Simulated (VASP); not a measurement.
# As2S (P6/mmm) in VASP: a series of runs, part 2 of 2

VASP 6.6.1. Earlier steps stand in the parts before.

## 5. Relaxation of cell and atoms, PBE

This run uses another cell than the first one, of 21.83 Å³/atom.

Contents of INCAR:

```
PREC = Accurate
ENCUT = 500
EDIFF = 1E-7
ISMEAR = 0
SIGMA = 0.1
LREAL = False
LASPH = True
NELM = 120
ALGO = Normal
ISIF = 3
LWAVE = False
LCHARG = False
GGA = PE
IBRION = 2
NSW = 90
EDIFFG = -0.04
GGA_COMPAT = False
NELMIN = 4
```

Contents of KPOINTS:

```
regular mesh
0
Gamma
  6 6 4
```

Contents of POSCAR:

```
As2S
1.0
    4.1186735700      0.0000000000      0.0000000000
   -2.0593367900      3.5668759400      0.0000000000
    0.0000000000      0.0000000000      4.4582452000
As S
2 1
Direct
    0.3333333300      0.6666666700      0.5000000000
    0.6666666700      0.3333333300      0.5000000000
    0.0000000000      0.0000000000      0.0000000000
```

Potentials or basis: VASP PAW PBE potentials, release 64 (As, S).

Launch:

```
cat potpaw_PBE.64/As/POTCAR potpaw_PBE.64/S/POTCAR > POTCAR
mpirun -np 1 vasp_std > vasp.out
```

OUTCAR:

```text
PREC = Accurate
   ENCUT = 500
   EDIFF = 1E-7
   ISMEAR = 0
   LREAL = False
   LASPH = True
   NELM = 120
   ISIF = 3
   GGA = PE
   IBRION = 2
   NSW = 90
   EDIFFG = -0.04
   NELMIN = 4

 ion  position               nearest neighbor table
   1  0.333  0.667  0.500-   2 2.38   2 2.38   2 2.38
   2  0.667  0.333  0.500-   1 2.38   1 2.38   1 2.38
   3  0.000  0.000  0.000-

  LATTYP: Found a hexagonal cell.
 ALAT       =     4.1186735700
 C/A-ratio  =     1.0824468422

  Lattice vectors:

 A1 = (   4.1186735700,   0.0000000000,   0.0000000000)
 A2 = (  -2.0593367900,   3.5668759400,   0.0000000000)
 A3 = (   0.0000000000,   0.0000000000,   4.4582452000)

Analysis of symmetry for initial positions (statically):
=====================================================================
 Subroutine PRICEL returns:
 Original cell was already a primitive cell.

 Routine SETGRP: Setting up the symmetry group for a
 hexagonal supercell.

 Subroutine GETGRP returns: Found 24 space group operations
 (whereof 24 operations were pure point group operations)
 out of a pool of 24 trial point group operations.

[... 159 lines left out ...]
  free energy    TOTEN  =       -11.07245613 eV

  energy without entropy =      -11.05580181  energy(sigma->0) =      -11.06412897

------------------------ aborting loop because EDIFF is reached ----------------------------------------

  FORCE on cell =-STRESS in cart. coord.  units (eV):
  Direction    XX          YY          ZZ          XY          YZ          ZX
  --------------------------------------------------------------------------------------
  -------------------------------------------------------------------------------------
  Total        4.8420256      4.8420256     -3.5553565     -0.0000000      0.0000000      0.0000000
  in kB      118.4481649    118.4481648    -86.9729909     -0.0000002      0.0000000      0.0000000
  external PRESSURE =      49.9744463 kB  Pullay stress =       0.0000000 kB
[... 727 lines left out ...]
 k-point    21 :       0.3333    0.3333    0.5000
  band No.  band energies     occupation
      1      -6.9713      2.00000
      2      -6.2929      2.00000
      3      -6.2929      2.00000
      4      -1.5144      2.00000
      5       0.4837      2.00000
      6       0.4837      2.00000
      7       4.4352      2.00000
      8       6.1403      0.00000
      9       6.1403      0.00000
     10       6.2331      0.00000
     11       6.2331      0.00000
     12      11.7653      0.00000

[... ionic steps 4 to 16 ...]

--------------------------------------- Ionic step       17  -------------------------------------------

 number of electron      15.9999999 magnetization

------------------------ aborting loop because EDIFF is reached ----------------------------------------
[... 69 lines left out ...]
--------------------------------------- Ionic step       19  -------------------------------------------

 number of electron      15.9999999 magnetization

 Free energy of the ion-electron system (eV)
  ---------------------------------------------------
  ext. energy  EPLUGINS =         0.00000000
  ---------------------------------------------------
  free energy    TOTEN  =       -11.87953437 eV

  energy without entropy =      -11.87513672  energy(sigma->0) =      -11.87733554

 E-fermi :   5.8790     XC(G=0): -10.6241

 val. band max:        5.8372741680   @ k =   0.3333   0.3333   0.0000
 cond. band min:       5.9333188781   @ k =   0.1667   0.1667   0.5000
 fundamental gap:      0.0960447101
 Fermi energy:         5.8789505077
[... 343 lines left out ...]
  FREE ENERGIE OF THE ION-ELECTRON SYSTEM (eV)
  ---------------------------------------------------
  free  energy   TOTEN  =       -11.8795343681 eV

  energy  without entropy=      -11.8751367201  energy(sigma->0) =      -11.87733554

 reached required accuracy - stopping structural energy minimisation
```

CONTCAR:

```text
As2S
   1.00000000000000
     4.4851421989292106   -0.0000000004850611    0.0000000000000001
    -2.2425711053295685    3.8842470821957731    0.0000000000000000
     0.0000000000000001    0.0000000000000001    3.2338711779585374
  As              S
     2     1
Direct
     0.3333333300000021    0.6666666699999979    0.5000000000000000
     0.6666666699999979    0.3333333300000021    0.5000000000000000
     0.0000000000000000    0.0000000000000000    0.0000000000000000

  0.00000000E+00  0.00000000E+00  0.00000000E+00
  0.00000000E+00  0.00000000E+00  0.00000000E+00
  0.00000000E+00  0.00000000E+00  0.00000000E+00
```

Wall time 4.7 min (1 thread of Intel Xeon (Emerald Rapids), shared host); peak memory 0.19 GiB.

Results:

```yaml
Free_energy: -11.8795 eV
Relaxed_volume: 18.78 Å³/atom
Relaxed_cell: a = 4.485 Å, b = 4.485 Å, c = 3.234 Å, α = 90.00°, β = 90.00°, γ = 120.00°
Space_group_after_relaxing_to_0.1_Å: P6/mmm (No. 191)
Energy_gained_by_relaxing: 269.0 meV/atom
Ionic_steps: 19
Pressure_after_relaxing: -0.1 GPa
Band_gap_on_the_k_mesh: zero (bands 8 and 9 overlap by 3.84 eV)
```

Step by step:
```tsv
step	energy change (eV)	largest force (eV/Å)	pressure (GPa)	volume (Å³)
1	0.0000	0.0000	5.00	65.50
2	-0.3677	0.0000	-5.00	71.74
3	-0.3776	0.0000	-3.75	70.73
4	-0.5042	0.0000	-2.19	66.49
5	-0.5497	0.0000	-0.64	63.51
6	-0.6194	0.0000	3.06	57.63
7	-0.2821	0.0000	21.50	46.17
8	-0.6576	0.0000	4.86	55.55
9	-0.6438	0.0000	10.14	51.19
10	-0.6746	0.0000	6.29	54.08
11	-0.7235	0.0000	6.06	53.46
12	-0.7429	0.0000	6.04	52.83
13	-0.7433	0.0000	6.08	52.67
14	-0.7726	0.0000	4.34	53.61
15	-0.8064	0.0000	0.38	56.10
16	-0.8067	0.0000	0.06	56.33
17	-0.8066	0.0000	-0.04	56.41
18	-0.8068	0.0000	-0.05	56.39
19	-0.8071	0.0000	-0.07	56.34
```

Final structure:
```
As S
1.0
     4.48514    0.00000    0.00000
    -2.24257    3.88425    0.00000
     0.00000    0.00000    3.23387
As S
2 1
Direct
  0.33333 0.66667 0.50000
  0.66667 0.33333 0.50000
  0.00000 0.00000 0.00000
```

Caveat: a cell axis changed by over 15 % at a fixed basis, so the end point is rough.

## 6. Overview

| task | cell | k mesh | gap on the mesh (eV) | pressure (GPa) | relaxed volume (Å³/atom) |
| --- | --- | --- | --- | --- | --- |
| relaxation of cell and atoms | relaxed from a = 4.518, b = 4.518, c = 3.149 Å, angles 90.0, 90.0, 120.0°, 3 atoms | 12 × 12 × 14 | none | -0.1 | 18.77 |
| single point | a = 4.480, b = 4.480, c = 3.228 Å, angles 90.0, 90.0, 120.0°, 3 atoms | 6 × 6 × 4 | none | 0.2 | - |
| single point | a = 4.506, b = 4.506, c = 3.200 Å, angles 90.0, 90.0, 120.0°, 3 atoms | 12 × 12 × 14 | none | 0.0 | - |
| relaxation of cell and atoms | relaxed from a = 4.119, b = 4.119, c = 4.458 Å, angles 90.0, 90.0, 120.0°, 3 atoms | 6 × 6 × 4 | none | -0.1 | 18.78 |

Alike in all rows: level PBE; potentials or basis VASP PAW PBE potentials, release 64 (As, S); no spin polarisation; cutoff (eV) 500; smearing gaussian 0.1 eV.

Caveats: some runs use coarse meshes; a cell axis changed by over 15 % at a fixed basis, so the end point is rough (at least some runs).

Total energies depend on the potentials used, so only differences within one code and one set of settings carry meaning.

The gap in the log of VASP goes by the Fermi energy; the results here count the filled bands.